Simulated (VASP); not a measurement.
# In16CO24 (a cell with a defect): single point with PBE

System: In16CO24 (a cell with a defect).

```
In O C
1.0
    -5.14428    5.14428    5.14428
     5.14428   -5.14428    5.14428
     5.14428    5.14428   -5.14428
In O C
16 24 1
Direct
  0.29345 0.52230 0.76066
  0.72343 0.46318 0.25099
  0.01370 0.50122 0.00606
  0.00575 0.99911 0.50155
  0.76280 0.29503 0.54341
  0.26427 0.71832 0.45921
  0.79151 0.04239 0.72813
  0.21590 0.96546 0.25916
  0.53411 0.73354 0.27948
  0.75066 0.76263 0.04626
  0.50460 0.01361 0.07641
  0.49646 0.48726 0.49652
  0.25196 0.21034 0.96622
  0.47736 0.24362 0.72759
  0.98989 0.26373 0.23444
  0.00460 0.74732 0.79057
  0.54003 0.74848 0.52130
  0.76808 0.54074 0.53526
  0.51517 0.22529 0.97560
  0.77851 0.72461 0.27520
  0.23753 0.47557 0.48921
  0.25393 0.99217 0.03659
  0.45355 0.44810 0.22288
  0.95528 0.72255 0.00287
  0.76179 0.24183 0.29155
  0.97575 0.51120 0.24110
  0.24095 0.95921 0.51725
  0.04125 0.26212 0.00810
  0.05806 0.52017 0.76959
  0.72316 0.99032 0.99591
  0.27972 0.74000 0.22557
  0.99343 0.95351 0.72541
  0.74591 0.28546 0.77586
  0.44168 0.86446 0.77464
  0.23285 0.26463 0.74018
  0.48860 0.75469 0.03884
  0.00838 0.04210 0.27343
  0.76587 0.03754 0.48008
  0.54979 0.53056 0.77770
  0.46529 0.22053 0.45517
  0.61487 0.95477 0.83282
```

| Quantity | Value |
| --- | --- |
| Program | VASP 6.6.1 |
| Task | single point |
| Functional | PBE |
| Potentials or basis | VASP PAW PBE potentials, release 64 (In_d, O_h, C_h) |
| Cutoff | 1000 eV |
| k mesh | 1 × 1 × 1 |
| Occupations | fermi-dirac, width 0.01 eV |
| Spin | no spin polarisation |
| Dipole correction | no |
| Further INCAR settings | LREAL = Auto; ALGO = Normal; EDIFF = 1e-06; NBANDS = 204 |

| Quantity | Value |
| --- | --- |
| Pressure | 7.4 GPa |
| Largest force | 0.044 eV/Å |
| Band gap on the k mesh | 2.28 eV |

Forces on the atoms (eV/Å):
```
In   0.005 -0.004  0.007
In   0.010  0.002  0.005
In  -0.003  0.003  0.009
In   0.005 -0.006 -0.005
In  -0.002  0.018  0.007
In  -0.002  0.007 -0.012
In   0.023  0.010 -0.036
In  -0.021  0.004 -0.010
In   0.003 -0.012  0.000
In   0.008 -0.017  0.011
In   0.006 -0.004 -0.006
In   0.004  0.002 -0.015
In  -0.007  0.004  0.012
In  -0.002 -0.002 -0.007
In  -0.013 -0.005 -0.008
In   0.000 -0.005  0.001
O    0.029  0.024  0.000
O   -0.005 -0.009  0.012
O   -0.017  0.005 -0.004
O    0.008  0.013 -0.001
O    0.004  0.009  0.000
O    0.009 -0.013 -0.006
O    0.004  0.000 -0.003
O    0.000  0.006 -0.001
O   -0.007  0.016  0.013
O    0.013 -0.007 -0.002
O    0.011  0.009 -0.006
O   -0.004  0.002 -0.004
O   -0.003  0.006 -0.004
O   -0.005  0.023 -0.001
O   -0.012 -0.013  0.023
O    0.000 -0.002 -0.001
O    0.007  0.002 -0.006
O   -0.005 -0.014 -0.016
O   -0.004 -0.001 -0.008
O   -0.002 -0.006  0.006
O    0.006 -0.013  0.002
O   -0.020 -0.020  0.011
O   -0.010 -0.004  0.012
O   -0.002  0.002  0.003
C   -0.007 -0.007  0.027
```

Stress tensor (GPa, compression positive):
```
 8.12  1.10 -0.76
 1.10  6.98 -0.82
-0.76 -0.82  7.25
```

Levels at points of the mesh, in eV from the valence-band top:
| k point | band 175 | band 176 | band 177 | band 178 | band 179 | band 180 | band 181 | band 182 |
| --- | --- | --- | --- | --- | --- | --- | --- | --- |
| (0.00, 0.00, 0.00) | -1.57 | -1.49 | -1.22 | 0.00 | 2.28 | 2.93 | 3.07 | 3.43 |

Run time: 14 min on 1 thread of Intel(R) Xeon(R) Platinum 8259CL CPU @ 2.50GHz (Skylake/Cascade Lake), with other jobs on the host, peak memory 1.6 GiB.

Caveat: the k points lie up to 0.86 Å⁻¹ apart; spin-orbit coupling is left out, which moves the levels of the heavy elements.
